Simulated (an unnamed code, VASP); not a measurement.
# LiMg3 in VASP and in the unnamed code

The input INCAR:

```
SYSTEM = LiMg3
  PREC = Accurate
  ENCUT = 520
  EDIFF = 1E-6
  ISMEAR = -1
  SIGMA = 0.1
  LREAL = .FALSE.
  LASPH = .TRUE.
  NELM = 100
  ALGO = Normal
  ISIF = 2
  LWAVE = .FALSE.
  LCHARG = .FALSE.
  GGA = CA
  NBANDS = 12
```

File KPOINTS:

```
Automatic mesh
0
G
  9 9 3
  0 0 0
```

The input POSCAR:

```
LiMg3
1.0
    3.1461740000      0.0000000000      0.0000000000
   -1.5730870000      2.7246660000      0.0000000000
    0.0000000000      0.0000000000     10.1216000000
Li Mg
1 3
Direct
    0.6666666667      0.3333333333      0.5000000000
    0.6666666667      0.3333333333      0.0000000000
    0.0317846375      0.0000000000      0.7425650000
    0.0000000000      0.0000000000      0.2574350000
```

Input for the unnamed code:

```yaml
crystal:
  lattice:
    - [3.146174, 0.0, 0.0]
    - [-1.573087, 2.724666, 0.0]
    - [0.0, 0.0, 10.1216]
  atoms:
    - { symbol: Li, position: [0.6666666666666666, 0.3333333333333333, 0.5] }
    - { symbol: Mg, position: [0.6666666666666666, 0.3333333333333333, 0.0] }
    - { symbol: Mg, position: [0.03178463746760352, 0.0, 0.742565] }
    - { symbol: Mg, position: [0.0, 0.0, 0.257435] }
kpoints:
  mp_grid:
    grid: [9, 9, 3]
hamiltonian:
  xc: lda
scf:
  convergence:
    dr2_threshold: 1.0e-10
  occupations:
    method: fermi_dirac
    width: 0.1
output:
  forces: true
```

Alike in both runs: task single point; functional LDA; k mesh 9 × 9 × 3; occupations fermi-dirac, width 0.1 eV; no spin polarisation.

|  | VASP | unnamed code |
| --- | --- | --- |
| version | VASP 6.6.1 | unnamed code |
| potentials or method | VASP PAW LDA potentials, release 64 (Li_sv, Mg) | plane waves, PAW |
| plane-wave cutoff (eV) | 520 | 420 |
| valence electrons in the cell | 9 | 33 |

The unnamed code gave:

- rms of the force components (eV/Å): 0.023

Q: Which values does VASP return?

A: rms of the force components (eV/Å): 0.024.

LDA's correlation is that of Perdew and Zunger in VASP and of Perdew and Wang (1992) in the unnamed code. Atom by atom the forces differ by 0.004 eV/Å (rms over components). VASP's potentials hold 9 valence electrons a cell and the unnamed code's 33, so a difference there can come from the potentials and not from the codes.

Noted on VASP's run: the cutoff is short for stress, so the pressure is rough.
